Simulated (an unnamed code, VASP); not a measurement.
**GaN in VASP and in the unnamed code**

The input POSCAR:

```
GaN
1.0
    4.5928821551      0.0496639867      0.1076063776
   -0.0496639867     -4.3919186584      0.0117939877
   -0.1076063776      0.0117939877     -4.3190997835
Ga N
4 4
Direct
    0.0133930769      0.4816930626      0.4993167219
    0.5003605116     -0.0240879832      0.5056317264
    0.4841332451      0.4932495469      0.0103906259
   -0.0081759827      0.0139441727     -0.0010082959
    0.7268220393      0.7657158745      0.7229521161
    0.2540441989      0.2664947245      0.7484897618
    0.2773872869      0.7563659850      0.2503335895
    0.7520356239      0.2466246169      0.2638937542
```

File INCAR.step1:

```
SYSTEM = GaN
PREC = Accurate
ENCUT = 520
ISMEAR = 0
SIGMA = 0.05
LREAL = .FALSE.
LASPH = .TRUE.
NELM = 60
NBANDS = 46
GGA = PE
ALGO = Normal
EDIFF = 1E-4
LWAVE = .TRUE.
LCHARG = .FALSE.
```

The input INCAR.step2:

```
SYSTEM = GaN
PREC = Accurate
ENCUT = 520
EDIFF = 1E-7
ISMEAR = 0
SIGMA = 0.05
LREAL = .FALSE.
LASPH = .TRUE.
NELM = 60
ALGO = Normal
ISIF = 2
LWAVE = .FALSE.
LCHARG = .FALSE.
METAGGA = R2SCAN
LMIXTAU = .TRUE.
NBANDS = 46
ISTART = 1
```

Contents of KPOINTS:

```
Automatic mesh
0
G
  6 6 6
  0 0 0
```

Input for the unnamed code:

```yaml
crystal:
  lattice:
    - [4.5928821551, 0.0496639867, 0.1076063776]
    - [-0.0496639867, -4.3919186584, 0.0117939877]
    - [-0.1076063776, 0.0117939877, -4.3190997835]
  atoms:
    - { symbol: Ga, position: [0.0133930769, 0.4816930626, 0.4993167219] }
    - { symbol: Ga, position: [0.5003605116, -0.0240879832, 0.5056317264] }
    - { symbol: Ga, position: [0.4841332451, 0.4932495469, 0.0103906259] }
    - { symbol: Ga, position: [-0.0081759827, 0.0139441727, -0.0010082959] }
    - { symbol: "N", position: [0.7268220393, 0.7657158745, 0.7229521161] }
    - { symbol: "N", position: [0.2540441989, 0.2664947245, 0.7484897618] }
    - { symbol: "N", position: [0.2773872869, 0.756365985, 0.2503335895] }
    - { symbol: "N", position: [0.7520356239, 0.2466246169, 0.2638937542] }
basis:
  ecutwfc: 500
kpoints:
  mp_grid: { grid: [6, 6, 6] }
hamiltonian:
  xc: r2scan
scf:
  occupations: { method: gaussian, width: 0.05 }
output:
  forces: true
  stress: true
  eigenvalues: true
```

Change from the starting cell: all atoms moved at random (sigma 0.06 Å a component), cell strained at random (sigma 0.05).

Alike in both runs: task single point; functional r2SCAN; k mesh 6 × 6 × 6; occupations gaussian, width 0.05 eV; no spin polarisation.

|  | VASP | unnamed code |
| --- | --- | --- |
| version | VASP 6.6.1 | unnamed code |
| potentials or method | VASP PAW PBE potentials, release 64 (Ga_d, N), cutoff 520 eV | scalar-relativistic, plane waves, PAW |
| valence electrons in the cell | 72 | 72 |

|  | VASP | unnamed code | unnamed code less VASP |
| --- | --- | --- | --- |
| gap on the k mesh at the Fermi level (eV) | 2.18 | 2.19 | +0.007 |
| least direct gap on the mesh (eV) | 2.18 | 2.19 | +0.007 |
| pressure (GPa) | 19.2 | 18.0 | -1.16 |
| traceless stress, the component that is largest in VASP (GPa) | -21.66 | -21.35 | +0.319 |
| rms of the force components (eV/Å) | 2.580 | 2.556 | -0.0241 |

VASP's potentials were made for PBE, not for r2SCAN. Atom by atom the forces differ by 0.032 eV/Å (rms over components).

Run times:

|  | VASP | unnamed code |
| --- | --- | --- |
| wall time | not given | 26 s |
| run on | 1 core | 2 threads |
| processor | Intel Xeon Platinum 8375C (Ice Lake) | Intel Xeon Platinum 8488C (Sapphire Rapids) |
| launch command | `mpirun -np 1 vasp_std > vasp.out` | `dft run input.yaml --threads 2 --pin off --max-ram 5120MiB --backend cpu --events-out ev --progress --plain --runs-dir out` |

Each time is that of a single run on a host shared with other jobs, which can slow it. A time includes anything else that the run computed. The unnamed code was a development build. These times show the scale of the cost.
